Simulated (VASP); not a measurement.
Set up this calculation in VASP 6.6.1, as the native input.

```
Task                   : single point
Functional             : PBE
Potentials or basis    : VASP PAW PBE potentials, release 64 (Mg, Zn, O)
Cutoff                 : 600 eV
k mesh                 : 12 × 12 × 12
Occupations            : gaussian, width 0.1 eV
Spin                   : no spin polarisation
Dipole correction      : no
Further INCAR settings : ALGO = Normal; EDIFF = 1e-06; NBANDS = 27
```

The structure of Mg3Zn2O lies in POSCAR:

```
Mg3Zn2O
1.0
    2.9199812339      1.6858519514      3.2272962947
   -2.9199812339      1.6858519514      3.2272962947
    0.0000000000     -3.3717039028      3.2272962947
Mg Zn O
3 2 1
Direct
    0.0000000000      0.0000000000      0.5000000000
    0.0000000000      0.5000000000      0.0000000000
    0.5000000000      0.0000000000      0.0000000000
    0.6197952810      0.6197952810      0.6197952810
    0.3802047190      0.3802047190      0.3802047190
    0.0000000000      0.0000000000      0.0000000000
```

These files were run (other wordings do the same):

INCAR

```
SYSTEM = Mg3Zn2O
PREC = Accurate
ENCUT = 600
EDIFF = 1E-6
ISMEAR = 0
SIGMA = 0.1
LREAL = .False.
LASPH = .True.
NELM = 120
ALGO = Normal
ISIF = 2
LWAVE = .False.
LCHARG = .False.
GGA = PE
NBANDS = 27
GGA_COMPAT = .False.
```

KPOINTS

```
Automatic mesh
0
Gamma
  12 12 12
  0 0 0
```

Potentials or basis: VASP PAW PBE potentials, release 64 (Mg, Zn, O).

Run with:

```bash
$ cat potpaw_PBE.64/Mg/POTCAR potpaw_PBE.64/Zn/POTCAR potpaw_PBE.64/O/POTCAR > POTCAR
$ mpirun -np 1 vasp_std > vasp.out
```

It gave:

The pressure is -0.2 GPa. The largest force is 0.037 eV/Å. The band gap on the k mesh is zero (bands 18 and 19 overlap by 2.19 eV).

It took 12 min on 1 thread of Oxide Virtual Turin-like Processor, on a shared host, peak memory 0.63 GiB.
